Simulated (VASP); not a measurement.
A run of VASP 6.6.1:

File INCAR:

```
SYSTEM = ZnSnP2
ALGO     = Normal         ! electronic algorithm
EDIFF    = 1E-6           ! SCF threshold, eV
ENCUT    = 500            ! plane-wave cutoff, eV
GGA      = PS             ! functional
GGA_COMPAT= .FALSE.      
ISIF     = 2              ! what is computed and relaxed
ISMEAR   = 0              ! smearing method
LASPH    = .TRUE.         ! aspherical terms in the spheres
LCHARG   = .FALSE.        ! write CHGCAR
LREAL    = .FALSE.        ! projectors in reciprocal space
LWAVE    = .FALSE.        ! write WAVECAR
NBANDS   = 46             ! bands
NELM     = 120            ! most SCF steps
PREC     = Accurate       ! precision mode
SIGMA    = 0.05           ! smearing width, eV
```

The input KPOINTS:

```
k-points
0
G
  8 8 8
  0 0 0
```

The input POSCAR:

```
ZnSnP2
1.0
   -2.7403000000      2.7403000000      5.9228000000
    2.7403000000     -2.7403000000      5.9228000000
    2.7403000000      2.7403000000     -5.9228000000
Zn Sn P
2 2 4
Direct
    0.7500000000      0.2500000000      0.5000000000
    0.0000000000      0.0000000000      0.0000000000
    0.2500000000      0.7500000000      0.5000000000
    0.5000000000      0.5000000000      0.0000000000
    0.3750000000      0.3504879709      0.4754879709
    0.6495120291      0.1250000000      0.0245120291
    0.1004879709      0.6250000000      0.9754879709
    0.8750000000      0.8995120291      0.5245120291
```

Potentials or basis: VASP PAW PBE potentials, release 64 (Zn, Sn_d, P).

The run is started by

```bash
$ cat potpaw_PBE.64/Zn/POTCAR potpaw_PBE.64/Sn_d/POTCAR potpaw_PBE.64/P/POTCAR > POTCAR
$ mpirun -np 1 vasp_std > vasp.out
```

Hardware: 1 thread of Oxide Virtual Turin-like Processor, with other jobs on the host.

**Question.** How long does it take, and how much memory?

**Answer.** Run time: 15 min on 1 thread of Oxide Virtual Turin-like Processor (shared host), peak memory 0.62 GiB. Counts: scf iterations 14, k points 59.
